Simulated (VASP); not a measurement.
# Gd (P6_3/mmc) in VASP: a series of runs

The runs below take Gd through single point, with LDA.

All numbers are computed with VASP 6.6.1; they aren't measurements. Logs are shortened: lines on timing, memory, paths and dates and some standing lists are left out, and cuts for length are marked.

### Step 1. The cell of the first run

It takes space group P6_3/mmc (No. 194, hexagonal). Conventional cell: a = 3.527 Å, b = 3.527 Å, c = 5.587 Å, α = 90.00°, β = 90.00°, γ = 120.00°. Gd (site symmetry -6m2) has 12 Gd at 3.46 to 3.53 Å within 4.5 Å.

### Step 2. Single point, LDA, collinear spin, antiferromagnetic start (30.09 Å³/atom)

Input file INCAR:

```
ALGO = Normal
EDIFF = 1E-6
ENCUT = 520
GGA = CA
ISIF = 2
ISMEAR = -1
ISPIN = 2
LASPH = T
LCHARG = F
LMAXMIX = 6
LORBIT = 11
LREAL = F
LWAVE = F
MAGMOM = 7.151 -7.151
NBANDS = 29
NELM = 150
PREC = Accurate
SIGMA = 0.05
```

Input file KPOINTS:

```
k-points
0
Gamma
  14 14 8
```

Input file POSCAR:

```
Gd
1.0
    3.5271518558      0.0000000000      0.0000000000
   -1.7635759279      3.0546031101      0.0000000000
    0.0000000000      0.0000000000      5.5865029826
Gd
2
Direct
    0.3333333333      0.6666666667      0.2500000000
    0.6666666667      0.3333333333      0.7500000000
```

Potentials or basis: VASP PAW PBE potentials, release 64 (Gd).

On the command line:

```console
$ cat potpaw_PBE.64/Gd/POTCAR > POTCAR
$ mpirun -np 1 vasp_std > vasp.out
```

OUTCAR:

```text
EDIFF = 1E-6
   ENCUT = 520
   GGA = CA
   ISIF = 2
   ISMEAR = -1
   ISPIN = 2
   LASPH = T
   LORBIT = 11
   LREAL = F
   NELM = 150
   PREC = Accurate

 ion  position               nearest neighbor table
   1  0.333  0.667  0.250-   2 3.46   2 3.46   2 3.46   2 3.46   2 3.46   2 3.46
   2  0.667  0.333  0.750-   1 3.46   1 3.46   1 3.46   1 3.46   1 3.46   1 3.46

  LATTYP: Found a hexagonal cell.
 ALAT       =     3.5271518558
 C/A-ratio  =     1.5838566671

  Lattice vectors:

 A1 = (   3.5271518558,   0.0000000000,   0.0000000000)
 A2 = (  -1.7635759279,   3.0546031101,   0.0000000000)
 A3 = (   0.0000000000,   0.0000000000,   5.5865029826)

Analysis of symmetry for initial positions (statically):
=====================================================================
 Subroutine PRICEL returns:
 Original cell was already a primitive cell.

 Routine SETGRP: Setting up the symmetry group for a
 hexagonal supercell.

 Subroutine GETGRP returns: Found 24 space group operations
 (whereof 12 operations were pure point group operations)
 out of a pool of 24 trial point group operations.

The static configuration has the point symmetry D_3d.
 The point group associated with its full space group is D_6h.

Analysis of symmetry for dynamics (positions and initial velocities):
=====================================================================
 Subroutine PRICEL returns:
 Original cell was already a primitive cell.

 Routine SETGRP: Setting up the symmetry group for a
 hexagonal supercell.

 Subroutine GETGRP returns: Found 24 space group operations
 (whereof 12 operations were pure point group operations)
 out of a pool of 24 trial point group operations.

The dynamic configuration has the point symmetry D_3d.
 The point group associated with its full space group is D_6h.

Analysis of structural, dynamic, and magnetic symmetry:
=====================================================================
 Subroutine PRICEL returns:
 Original cell was already a primitive cell.

 Routine SETGRP: Setting up the symmetry group for a
 hexagonal supercell.

 Subroutine GETGRP returns: Found 24 space group operations
 (whereof 12 operations were pure point group operations)
 out of a pool of 24 trial point group operations.

The overall configuration has the point symmetry D_3d.
 The point group associated with its full space group is D_6h.

 Subroutine INISYM returns: Found 24 space group operations
 (whereof 12 operations are pure point group operations),
 and found     1 'primitive' translations

----------------------------------------------------------------------------------------

                                     Primitive cell

  volume of cell :      60.1893

  direct lattice vectors                    reciprocal lattice vectors
     3.527151856  0.000000000  0.000000000     0.283514870  0.163687387  0.000000000
    -1.763575928  3.054603110  0.000000000     0.000000000  0.327374773  0.000000000
     0.000000000  0.000000000  5.586502983     0.000000000  0.000000000  0.179002858

  length of vectors
     3.527151856  3.527151856  5.586502983     0.327374773  0.327374773  0.179002858

  position of ions in fractional coordinates (direct lattice)
     0.333333333  0.666666667  0.250000000
     0.666666667  0.333333333  0.750000000

  ion indices of the primitive-cell ions
   primitive index   ion index
                 1           1
                 2           2

----------------------------------------------------------------------------------------

 KPOINTS: k-points

Automatic generation of k-mesh.
 Grid dimensions read from file:
 generate k-points for:   14   14    8

 Generating k-lattice:

  Cartesian coordinates                     Fractional coordinates (reciprocal lattice)
     0.020251062  0.011691956  0.000000000     0.071428571  0.000000000  0.000000000
     0.000000000  0.023383912  0.000000000     0.000000000  0.071428571  0.000000000
     0.000000000  0.000000000  0.022375357     0.000000000  0.000000000  0.125000000

  Length of vectors
     0.023383912  0.023383912  0.022375357

  Shift w.r.t. Gamma in fractional coordinates (k-lattice)
     0.000000000  0.000000000  0.000000000

 Subroutine IBZKPT returns following result:
 ===========================================

 Found    120 irreducible k-points:

 Following reciprocal coordinates:
            Coordinates               Weight
  0.000000  0.000000  0.000000      1.000000
  0.071429  0.000000  0.000000      6.000000
  0.142857  0.000000  0.000000      6.000000
  0.214286  0.000000  0.000000      6.000000
  0.285714  0.000000  0.000000      6.000000
  0.357143  0.000000  0.000000      6.000000
[... 16 lines left out ...]
  0.285714  0.285714  0.000000      6.000000
  0.357143  0.285714  0.000000      6.000000
 [... further k-points ...]
   k-points           NKPTS =    120   k-points in BZ     NKDIM =    120   number of bands    NBANDS=     29
   number of dos      NEDOS =    301   number of ions     NIONS =      2
   total plane-waves  NPLWV =  32928
   dimension x,y,z NGX =    28 NGY =   28 NGZ =   42
   dimension x,y,z NGXF=    56 NGYF=   56 NGZF=   84
   ions per type =               2
   NGX,Y,Z   is equivalent  to a cutoff of  13.20, 13.20, 12.50 a.u.
   NGXF,Y,Z  is equivalent  to a cutoff of  26.39, 26.39, 25.00 a.u.
 SYSTEM =  unknown system
   PREC   = accura    normal or accurate (medium, high low for compatibility)
   ISTART =      0    job   : 0-new  1-cont  2-samecut
   ICHARG =      2    charge: 1-file 2-atom 10-const
   ISPIN  =      2    spin polarized calculation?
   LNONCOLLINEAR =      F non collinear calculations
   LSORBIT =      F    spin-orbit coupling
   LASPH  =      T    aspherical Exc in radial PAW
   ENCUT  =  520.0 eV  38.22 Ry    6.18 a.u.   6.56  6.56 10.39*2*pi/ulx,y,z
   NELM   =    150;   NELMIN=  2; NELMDL= -5     # of ELM steps
   EDIFF  = 0.1E-05   stopping-criterion for ELM
   LREAL  =      F    real-space projection
   EDIFFG = 0.1E-04   stopping-criterion for IOM
   NSW    =      0    number of steps for IOM
   IBRION =     -1    ionic relax: 0-MD 1-quasi-New 2-CG
   NFREE  =      0    steps in history (QN), initial steepest desc. (CG)
   ISIF   =      2    stress and relaxation
   ISYM   =      2    0-nonsym 1-usesym 2-fastsym
   POTIM  = 0.5000    time-step for ionic-motion
   TEBEG  =    0.0;   TEEND  =   0.0 temperature during run
   PSTRESS=    0.0 pullay stress
   NELECT =      36.0000    total number of electrons
   NUPDOWN=      -1.0000    fix difference up-down
   EMIN   =  10.00;   EMAX   =-10.00  energy-range for DOS
   EFERMI =   0.00;   METHOD = LEGACY
   ISMEAR =    -1;   SIGMA  =   0.05  broadening in eV -4-tet -1-fermi 0-gaus
   EFERMI_NEDOS =   21; number of points for ismear=-14 and -15
   IALGO  =     38    algorithm
   IMIX   =      4    mixing-type and parameters
     AMIX     =   0.40;   BMIX     =  1.00
     AMIX_MAG =   1.60;   BMIX_MAG =  1.00
  volume/ion in A,a.u.               =      30.09       203.09
  Fermi-wavevector in a.u.,A,eV,Ry     =   1.379334  2.606563 25.885919  1.902561
  Thomas-Fermi vector in A             =   2.504313
   LORBIT       =     11    0 simple, 1 ext, 2 COOP (PROOUT), +10 PAW based schemes
   GGA     = CA    functional components
   LHFCALC =     F    Hartree Fock is set to
   AEXX    =    0.0000 exact exchange contribution
   IVDW    =     0    specifies the selected vdW correction
   LEPSILON=     F    determine dielectric tensor
   LRPA    =     F    only Hartree local field effects (RPA)
 spin polarized calculation
  energy-cutoff  :      520.00
  volume of cell :       60.19
 maximum number of plane-waves:      1665
 NGX is ok and might be reduce to    28

 number of electron      35.9999987 magnetization       0.0000000

 number of electron      35.9999987 magnetization      -0.0000000

 Free energy of the ion-electron system (eV)
  ---------------------------------------------------
  ext. energy  EPLUGINS =         0.00000000
  ---------------------------------------------------
  free energy    TOTEN  =       -23.40641102 eV

  energy without entropy =      -23.38015033  energy(sigma->0) =      -23.39328067

 E-fermi :   3.0903     XC(G=0): -10.6810

 val. band max:        3.0855287190   @ k =   0.4286   0.0714   0.2500
 cond. band min:       3.0961318210   @ k =   0.1429   0.0714   0.2500
 fundamental gap:      0.0106031020
 Fermi energy:         3.0902823865

 spin component 1

 k-point     1 :       0.0000    0.0000    0.0000
  band No.  band energies     occupation
      1     -41.4156      1.00000
      2     -38.5332      1.00000
      3     -19.1777      1.00000
      4     -18.6888      1.00000
      5     -18.6888      1.00000
      6     -16.8083      1.00000
[... 21 lines left out ...]
     28       5.3694      0.00000
     29       6.0172      0.00000
[... 705 lines left out ...]
 k-point    24 :       0.3571    0.2857    0.0000
  band No.  band energies     occupation
      1     -41.3496      1.00000
      2     -38.4547      1.00000
      3     -19.2191      1.00000
      4     -19.1170      1.00000
      5     -18.9401      1.00000
      6     -17.1080      1.00000
[... 21 lines left out ...]
     28       4.9174      0.00000
     29       6.0405      0.00000

 [... further k-points ...]

 spin component 2

 k-point     1 :       0.0000    0.0000    0.0000
  band No.  band energies     occupation
      1     -41.4156      1.00000
      2     -38.5332      1.00000
      3     -19.1777      1.00000
      4     -18.6888      1.00000
      5     -18.6888      1.00000
      6     -16.8083      1.00000
[... 21 lines left out ...]
     28       5.3694      0.00000
     29       6.0166      0.00000
[... 705 lines left out ...]
 k-point    24 :       0.3571    0.2857    0.0000
  band No.  band energies     occupation
      1     -41.3496      1.00000
      2     -38.4547      1.00000
      3     -19.2191      1.00000
      4     -19.1170      1.00000
      5     -18.9401      1.00000
      6     -17.1080      1.00000
[... 21 lines left out ...]
     28       4.9174      0.00000
     29       6.0405      0.00000

 [... further k-points ...]
[... 5 lines left out ...]
  --------------------------------------------------------------------------------------
  -------------------------------------------------------------------------------------
  Total       -0.4954568     -0.4954568     -0.4828181      0.0000000      0.0000000      0.0000000
  in kB      -13.1885609    -13.1885609    -12.8521301      0.0000000      0.0000000      0.0000000
  external PRESSURE =     -13.0764173 kB  Pullay stress =       0.0000000 kB

 VOLUME and BASIS-vectors are now :
 -----------------------------------------------------------------------------
  energy-cutoff  :      520.00
  volume of cell :       60.19
      direct lattice vectors                 reciprocal lattice vectors
     3.527151856  0.000000000  0.000000000     0.283514870  0.163687387  0.000000000
    -1.763575928  3.054603110  0.000000000     0.000000000  0.327374773  0.000000000
     0.000000000  0.000000000  5.586502983     0.000000000  0.000000000  0.179002858

 POSITION                                       TOTAL-FORCE (eV/Angst)
 -----------------------------------------------------------------------------------
     -0.00000      2.03640      1.39663        -0.000000     -0.000000      0.000000
      1.76358      1.01820      4.18988         0.000000      0.000000      0.000000
 -----------------------------------------------------------------------------------
    total drift:                               -0.000000      0.000000     -0.000000

  FREE ENERGIE OF THE ION-ELECTRON SYSTEM (eV)
  ---------------------------------------------------
  free  energy   TOTEN  =       -23.4064110184 eV

  energy  without entropy=      -23.3801503315  energy(sigma->0) =      -23.39328067

 total charge

# of ion       s       p       d       f       tot
--------------------------------------------------
    1        2.078   5.521   0.619   7.029  15.247
    2        2.078   5.521   0.619   7.029  15.247
--------------------------------------------------
tot          4.156  11.041   1.238  14.059  30.494

 magnetization (x)

# of ion       s       p       d       f       tot
--------------------------------------------------
    1        0.010  -0.050   0.171   6.742   6.873
    2       -0.010   0.050  -0.171  -6.742  -6.873
--------------------------------------------------
tot          0.000   0.000   0.000   0.000   0.000
```

Wall time 17 min (1 thread of Intel Xeon 8481C, shared host); peak memory 0.41 GiB.

Results:

```yaml
Free_energy: -23.4064 eV
Pressure: -1.3 GPa
Band_gap_on_the_k_mesh: zero (filled and empty bands overlap)
Net_moment: 0.00 μB per cell
Site_moments: Gd +6.87, -6.87 μB
Valence_electrons_inside_the_program's_atomic_spheres: Gd 15.25
```

Caveat: the antiferromagnetic order is the one typed at the start, and another may lie lower; the PAW data sets were made with another functional, which shifts forces and pressure a little; spin-orbit coupling is left out, which moves the levels of the heavy elements; semilocal functionals describe open f shells poorly, which spoils levels, moments and volumes. The state reached can hang on the start; a lower one may exist.

### Step 3. Single point, LDA, collinear spin, ferromagnetic start

This run uses another cell than the first one, of 29.37 Å³/atom.

Input file INCAR:

```
SYSTEM = Gd
PREC = Accurate
ENCUT = 520
EDIFF = 1E-6
ISMEAR = 1
SIGMA = 0.2
LREAL = .False.
LASPH = .True.
NELM = 150
ALGO = Normal
ISIF = 2
LWAVE = .False.
LCHARG = .False.
ISPIN = 2
MAGMOM = 7.214 7.214
LORBIT = 11
LMAXMIX = 6
GGA = CA
NBANDS = 29
```

Input file KPOINTS:

```
regular mesh
0
Gamma
  10 10 6
  0 0 0
```

Input file POSCAR:

```
Gd
1.0
    3.4841536640      0.0000000000      0.0000000000
   -1.7420768320      3.0173655837      0.0000000000
    0.0000000000      0.0000000000      5.5867162136
Gd
2
Direct
    0.3333333333      0.6666666667      0.2500000000
    0.6666666667      0.3333333333      0.7500000000
```

Potentials or basis: VASP PAW PBE potentials, release 64 (Gd).

On the command line:

```console
$ cat potpaw_PBE.64/Gd/POTCAR > POTCAR
$ mpirun -np 1 vasp_std > vasp.out
```

Run time: 8.8 min. Hardware: 1 thread of AMD EPYC 7R43 (Zen 3), shared host; peak memory 0.24 GiB.

The run converged. Its results:

| Property | Result |
| --- | --- |
| Free energy | -23.3352 eV |
| Pressure | -0.2 GPa |
| Net moment | 14.65 μB per cell |
| Site moments | Gd +6.89 μB |
| Valence electrons inside the program's atomic spheres | Gd 15.25 |

Levels at points of the mesh, in eV from the Fermi level:
Spin up:
```tsv
k point	band 23	band 24	band 25	band 26	band 27	band 28
(0.00, 0.00, 0.00)	-4.15	-2.50	1.51	1.51	1.65	1.78
(0.50, 0.00, 0.00)	-1.98	-1.91	-1.41	0.51	1.23	1.45
(0.00, 0.00, 0.50)	-3.38	-3.38	0.71	0.71	1.43	1.43
(0.50, 0.00, 0.50)	-2.25	-2.25	-0.41	-0.41	2.22	2.22
```
Spin down:
```tsv
k point	band 7	band 8	band 9	band 10	band 11	band 12	band 13	band 14	band 15	band 16
(0.00, 0.00, 0.00)	-19.44	-19.41	-4.35	-1.79	0.29	0.34	0.41	0.50	0.50	0.54
(0.50, 0.00, 0.00)	-19.73	-19.59	-1.25	-1.23	-0.80	0.34	0.43	0.50	0.51	0.53
(0.00, 0.00, 0.50)	-19.53	-19.53	-2.65	-2.65	0.18	0.18	0.45	0.45	0.48	0.48
(0.50, 0.00, 0.50)	-19.74	-19.74	-1.59	-1.59	0.03	0.03	0.47	0.47	0.51	0.51
```

Caveat: the PAW data sets were made with another functional, which shifts forces and pressure a little; spin-orbit coupling is left out, which moves the levels of the heavy elements; semilocal functionals describe open f shells poorly, which spoils levels, moments and volumes. The state reached can hang on the start; a lower one may exist.

(Continued in part 2 of 2.)
